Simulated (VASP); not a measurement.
# CuSi16 (a cell with a defect): relaxation of the atoms with PBE+D3(BJ)

CuSi16 (a cell with a defect):

```
Si Cu
1.0
     0.00000    5.43000    5.43000
     5.43000    0.00000    5.43000
     5.43000    5.43000    0.00000
Si Cu
16 1
Direct
  0.00000 0.00000 0.00000
  0.12500 0.12500 0.12500
  0.00000 0.00000 0.50000
  0.12500 0.12500 0.62500
  0.00000 0.50000 0.00000
  0.12500 0.62500 0.12500
  0.00000 0.50000 0.50000
  0.12500 0.62500 0.62500
  0.50000 0.00000 0.00000
  0.62500 0.12500 0.12500
  0.50000 0.00000 0.50000
  0.62500 0.12500 0.62500
  0.50000 0.50000 0.00000
  0.62500 0.62500 0.12500
  0.50000 0.50000 0.50000
  0.62500 0.62500 0.62500
  0.30450 0.06585 0.82849
```

```json
{"Program": "VASP 6.6.1", "Task": "relaxation of the atoms", "Functional": "PBE", "Dispersion": "D3(BJ)", "Potentials or basis": "VASP PAW PBE potentials, release 64 (Si, Cu)", "Cutoff": "520 eV", "k mesh": "2 × 2 × 2", "Occupations": "fermi-dirac, width 0.02 eV", "Spin": "no spin polarisation", "Dipole correction": "no", "Charge": "1", "Further INCAR settings": "LREAL = Auto; ALGO = Normal; EDIFF = 1e-06; IBRION = 2; EDIFFG = -0.03; NSW = 80; NELECT = 74.0"}
```

```json
{"Energy gained by relaxing": "44.6 meV/atom", "Ionic steps": "54", "Largest force after relaxing": "0.030 eV/Å", "Dispersion energy per atom": "-0.334 eV"}
```

Forces on the atoms (eV/Å):
```
Si  -0.007 -0.004 -0.005
Si   0.002 -0.002  0.010
Si  -0.008 -0.018  0.010
Si  -0.002 -0.009  0.004
Si   0.013 -0.012  0.007
Si  -0.003  0.003 -0.002
Si   0.010  0.010  0.010
Si   0.014 -0.009  0.024
Si   0.002  0.008 -0.001
Si  -0.007  0.007  0.001
Si  -0.004  0.007 -0.013
Si  -0.005 -0.001 -0.008
Si  -0.003  0.006 -0.012
Si  -0.007  0.004 -0.003
Si  -0.004  0.002  0.004
Si  -0.004  0.013 -0.015
Cu   0.014 -0.003 -0.011
```

The path:
```
step  energy change (eV)  largest force (eV/Å)  pressure (GPa)
   1              0.0000                2.7463           -1.58
   3             -0.5125                0.7423           -2.67
   5             -0.5772                0.3914           -2.75
   7             -0.6104                0.3242           -2.84
   9             -0.6691                0.2846           -3.10
  11             -0.6945                0.1556           -3.27
  13             -0.7029                0.1300           -3.38
  15             -0.7058                0.0445           -3.44
  17             -0.7063                0.0365           -3.46
  19             -0.7068                0.0732           -3.46
  21             -0.7072                0.0744           -3.46
  23             -0.7083                0.0639           -3.45
  25             -0.7094                0.0715           -3.45
  27             -0.7112                0.0697           -3.48
  29             -0.7132                0.1487           -3.51
  31             -0.7146                0.0968           -3.47
  33             -0.7179                0.0823           -3.50
  35             -0.7217                0.0858           -3.49
  37             -0.7289                0.1320           -3.53
  39             -0.7301                0.1605           -3.56
  41             -0.7373                0.1477           -3.66
  43             -0.7387                0.1638           -3.72
  45             -0.7454                0.0880           -3.77
  47             -0.7475                0.0780           -3.75
  49             -0.7526                0.0731           -3.75
  51             -0.7561                0.1194           -3.76
  53             -0.7576                0.0430           -3.77
  54             -0.7580                0.0296           -3.74
```

Final structure:
```
CELL_PARAMETERS angstrom
0.00000 5.43000 5.43000
5.43000 0.00000 5.43000
5.43000 5.43000 0.00000
ATOMIC_POSITIONS crystal
Si 0.99068 0.99972 0.00381
Si 0.12171 0.11553 0.14570
Si 0.01058 0.95512 0.51410
Si 0.11766 0.11350 0.61950
Si 0.99833 0.48944 0.01491
Si 0.12183 0.62763 0.12737
Si 0.99863 0.48771 0.49986
Si 0.13833 0.58312 0.64099
Si 0.50509 0.00156 0.00618
Si 0.61944 0.14693 0.12007
Si 0.50185 0.00167 0.49127
Si 0.64280 0.11869 0.62249
Si 0.49451 0.51813 0.99440
Si 0.62560 0.62914 0.12630
Si 0.51190 0.49244 0.49902
Si 0.62623 0.62964 0.62162
Cu 0.27933 0.15588 0.78090
```

Levels at points of the mesh, in eV from the Fermi level:
```
           k point  band 33  band 34  band 35  band 36  band 37  band 38  band 39  band 40  band 41  band 42
(0.00, 0.00, 0.00)    -1.08    -1.03    -0.63    -0.19    -0.05     0.05     0.38     0.59     0.61     0.69
(0.50, 0.00, 0.00)    -2.02    -0.95    -0.91    -0.85    -0.75     0.55     1.12     1.24     1.31     1.44
(0.00, 0.50, 0.00)    -2.16    -0.91    -0.89    -0.63    -0.53     0.52     0.99     1.34     1.37     1.58
(0.00, 0.00, 0.50)    -2.02    -0.95    -0.91    -0.85    -0.75     0.54     1.13     1.24     1.32     1.44
(0.50, 0.50, 0.50)    -2.03    -0.94    -0.90    -0.88    -0.79     0.51     1.14     1.23     1.31     1.43
(0.50, 0.50, 0.00)    -1.83    -1.53    -1.47    -1.43    -1.10     0.66     0.98     1.93     2.06     2.18
(0.00, 0.50, 0.50)    -1.83    -1.54    -1.47    -1.43    -1.10     0.66     0.98     1.93     2.06     2.18
(0.50, 0.00, 0.50)    -1.86    -1.51    -1.50    -1.42    -1.13     0.67     0.97     1.94     2.05     2.17
```

Run time: 110 min on 1 thread of Oxide Virtual Turin-like Processor, on a shared host, peak memory 0.54 GiB.

Caveat: the k points lie up to 0.50 Å⁻¹ apart; the cell carries a net charge on a neutralising background, which shifts energy and pressure; the cell is charged against a uniform background, so pressure and absolute levels hang on convention.
